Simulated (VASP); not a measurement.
Here is a VASP 6.6.1 calculation.

The input INCAR:

```
SYSTEM = B17N18
ALGO     = Normal         ! electronic algorithm
EDIFF    = 1E-6           ! SCF threshold, eV
EDIFFG   = -0.03          ! ionic threshold
ENCUT    = 520            ! plane-wave cutoff, eV
GGA      = PE             ! functional
IBRION   = 2              ! ionic algorithm
ISIF     = 2              ! what is computed and relaxed
ISMEAR   = -1             ! smearing method
ISPIN    = 2              ! spin polarisation
LASPH    = .TRUE.         ! aspherical terms in the spheres
LCHARG   = .FALSE.        ! write CHGCAR
LORBIT   = 11             ! projections on sites
LREAL    = Auto         
LUSENCCL = .FALSE.      
LWAVE    = .FALSE.        ! write WAVECAR
MAGMOM   = 0 0 0 0 0 0 0 0 0 0 0 0 0 0 0 0 0 0 0 0 0 0 0 0 0 0 0.5 0.5 0 0 0 0 0.5 0 0 ! initial moments
NELECT   = 142.0        
NELM     = 150            ! most SCF steps
NSW      = 60             ! ionic steps
PREC     = Accurate       ! precision mode
SIGMA    = 0.01           ! smearing width, eV
```

KPOINTS

```
k-points
0
G
  3 3 3
  0 0 0
```

The input POSCAR:

```
B17N18
1.0
    7.4947200000      0.0000000000      0.0000000000
   -3.7473600000      6.4906179144      0.0000000000
    0.0000000000      0.0000000000      6.6357000000
B N
17 18
Direct
    0.1111111111      0.5555555556      0.2500000000
    0.1111111111      0.8888888889      0.2500000000
    0.4444444444      0.2222222222      0.2500000000
    0.4444444444      0.5555555556      0.2500000000
    0.4444444444      0.8888888889      0.2500000000
    0.7777777778      0.2222222222      0.2500000000
    0.7777777778      0.5555555556      0.2500000000
    0.7777777778      0.8888888889      0.2500000000
    0.2222222222      0.1111111111      0.7500000000
    0.2222222222      0.4444444444      0.7500000000
    0.2222222222      0.7777777778      0.7500000000
    0.5555555556      0.1111111111      0.7500000000
    0.5555555556      0.4444444444      0.7500000000
    0.5555555556      0.7777777778      0.7500000000
    0.8888888889      0.1111111111      0.7500000000
    0.8888888889      0.4444444444      0.7500000000
    0.8888888889      0.7777777778      0.7500000000
    0.1111111111      0.2222222222      0.7500000000
    0.1111111111      0.5555555556      0.7500000000
    0.1111111111      0.8888888889      0.7500000000
    0.4444444444      0.2222222222      0.7500000000
    0.4444444444      0.5555555556      0.7500000000
    0.4444444444      0.8888888889      0.7500000000
    0.7777777778      0.2222222222      0.7500000000
    0.7777777778      0.5555555556      0.7500000000
    0.7777777778      0.8888888889      0.7500000000
    0.2222222222      0.1111111111      0.2500000000
    0.2222222222      0.4444444444      0.2500000000
    0.2222222222      0.7777777778      0.2500000000
    0.5555555556      0.1111111111      0.2500000000
    0.5555555556      0.4444444444      0.2500000000
    0.5555555556      0.7777777778      0.2500000000
    0.8888888889      0.1111111111      0.2500000000
    0.8888888889      0.4444444444      0.2500000000
    0.8888888889      0.7777777778      0.2500000000
```

Potentials or basis: VASP PAW PBE potentials, release 64 (B, N).

Run with:

```console
$ cat potpaw_PBE.64/B/POTCAR potpaw_PBE.64/N/POTCAR > POTCAR
$ mpirun -np 1 vasp_std > vasp.out
```

**Question.** What does it give for the energy gained by relaxing?

**Answer.** 8.9 meV/atom.

**Question.** Estimate the net moment.

**Answer.** 2.00 μB per cell.

Final structure:
```yaml
crystal:
  lattice:
    - [7.49472, 0.00000, 0.00000]
    - [-3.74736, 6.49062, 0.00000]
    - [0.00000, 0.00000, 6.63570]
  atoms:
    - { symbol: B, position: [0.11037, 0.55278, 0.25000] }
    - { symbol: B, position: [0.11037, 0.89092, 0.25000] }
    - { symbol: B, position: [0.44241, 0.22297, 0.25000] }
    - { symbol: B, position: [0.44241, 0.55278, 0.25000] }
    - { symbol: B, position: [0.44444, 0.88889, 0.25000] }
    - { symbol: B, position: [0.78055, 0.22297, 0.25000] }
    - { symbol: B, position: [0.77778, 0.55556, 0.25000] }
    - { symbol: B, position: [0.78055, 0.89092, 0.25000] }
    - { symbol: B, position: [0.22190, 0.11143, 0.75000] }
    - { symbol: B, position: [0.22190, 0.44381, 0.75000] }
    - { symbol: B, position: [0.22206, 0.77770, 0.75000] }
    - { symbol: B, position: [0.55564, 0.11127, 0.75000] }
    - { symbol: B, position: [0.55534, 0.44433, 0.75000] }
    - { symbol: B, position: [0.55564, 0.77770, 0.75000] }
    - { symbol: B, position: [0.88952, 0.11143, 0.75000] }
    - { symbol: B, position: [0.88900, 0.44433, 0.75000] }
    - { symbol: B, position: [0.88900, 0.77800, 0.75000] }
    - { symbol: N, position: [0.11111, 0.22222, 0.75000] }
    - { symbol: N, position: [0.11107, 0.55555, 0.75000] }
    - { symbol: N, position: [0.11107, 0.88886, 0.75000] }
    - { symbol: N, position: [0.44447, 0.22226, 0.75000] }
    - { symbol: N, position: [0.44447, 0.55555, 0.75000] }
    - { symbol: N, position: [0.44444, 0.88889, 0.75000] }
    - { symbol: N, position: [0.77779, 0.22226, 0.75000] }
    - { symbol: N, position: [0.77778, 0.55556, 0.75000] }
    - { symbol: N, position: [0.77779, 0.88886, 0.75000] }
    - { symbol: N, position: [0.22703, 0.10630, 0.25000] }
    - { symbol: N, position: [0.22703, 0.45407, 0.25000] }
    - { symbol: N, position: [0.22229, 0.77781, 0.25000] }
    - { symbol: N, position: [0.55552, 0.11105, 0.25000] }
    - { symbol: N, position: [0.55688, 0.44511, 0.25000] }
    - { symbol: N, position: [0.55552, 0.77781, 0.25000] }
    - { symbol: N, position: [0.87927, 0.10630, 0.25000] }
    - { symbol: N, position: [0.88823, 0.44511, 0.25000] }
    - { symbol: N, position: [0.88823, 0.77645, 0.25000] }
```

Caveat: the cell carries a net charge on a neutralising background, which shifts energy and pressure; the cell differs from its parent crystal (atoms taken out).

The PBE relaxation behind this (35 atoms in its input) took 26 min (wall time) on one NVIDIA H100 GPU, with one MPI rank of AMD EPYC 7R13 (Zen 3). The host and GPU were shared with other jobs, which can slow a run.
